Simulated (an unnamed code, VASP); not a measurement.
## Two plane-wave programs on Rb

The input INCAR:

```
PREC     = Accurate       # precision mode
ENCUT    = 520            # plane-wave cutoff, eV
EDIFF    = 1E-7           # SCF threshold, eV
ISMEAR   = -1             # smearing method
SIGMA    = 0.05           # smearing width, eV
LREAL    = False          # projectors in reciprocal space
LASPH    = True           # aspherical terms in the spheres
NELM     = 100            # most SCF steps
ALGO     = Normal         # electronic algorithm
ISIF     = 2              # what is computed and relaxed
LWAVE    = False          # write WAVECAR
LCHARG   = False          # write CHGCAR
GGA      = CA             # functional
NBANDS   = 10             # bands
```

File KPOINTS:

```
regular mesh
0
Gamma
  10 10 10
```

Contents of POSCAR:

```
Rb
1.0
    3.5841259402      0.0000000000      0.0000000000
    0.0000000000      3.5841259402      0.0000000000
    0.0000000000      0.0000000000      3.5841259402
Rb
1
Direct
    0.0000000000      0.0000000000      0.0000000000
```

Input for the unnamed code:

```yaml
crystal:
  lattice:
    - [3.5841259402, 0.0, 0.0]
    - [0.0, 3.5841259402, 0.0]
    - [0.0, 0.0, 3.5841259402]
  atoms:
    - { symbol: Rb, position: [0.0, 0.0, 0.0] }
kpoints:
  mp_grid: { grid: [10, 10, 10] }
scf:
  occupations: { method: fermi_dirac, width: 0.05 }
hamiltonian:
  xc: lda
  pseudopotentials: { kind: paw }
output:
  forces: true
  stress: true
  eigenvalues: true
  populations: true
  write_density: true
  write_potential: true
  elf: true
  volumetric_format: npy
```

Change from the starting cell: volume scaled by 0.55, PAW files.

Alike in both runs: task single point; functional LDA; k mesh 10 × 10 × 10; occupations fermi-dirac, width 0.05 eV; no spin polarisation.

```csv
,VASP,unnamed code
version,VASP 6.6.1,unnamed code
potentials or method,"VASP PAW LDA potentials, release 64 (Rb_sv)","PAW with the unnamed code's default frozen-core files, scalar-relativistic"
plane-wave cutoff (eV),520,420
valence electrons in the cell,9,9
```

|  | VASP | unnamed code | unnamed code less VASP |
| --- | --- | --- | --- |
| pressure (GPa) | 4.3 | 4.3 | +0.01 |

LDA's correlation is that of Perdew and Zunger in VASP and of Perdew and Wang (1992) in the unnamed code.

Time and hardware:

|  | unnamed code | VASP |
| --- | --- | --- |
| wall time | 2.4 s | not given |
| run on | 1 thread | 1 core |
| processor | Arm Neoverse V1 | Intel Xeon 6975P-C (Granite Rapids) |
| launch command | `dft run input.yaml --threads 1 --pin off --max-ram 2048MiB --backend cpu --events-out ev --progress --plain --runs-dir out` | `mpirun -np 1 vasp_std > vasp.out` |

Each run was timed once on a host shared with other jobs, which can slow it. A run may also have computed things that aren't shown. The unnamed code was a development build. These times show the scale of the cost.
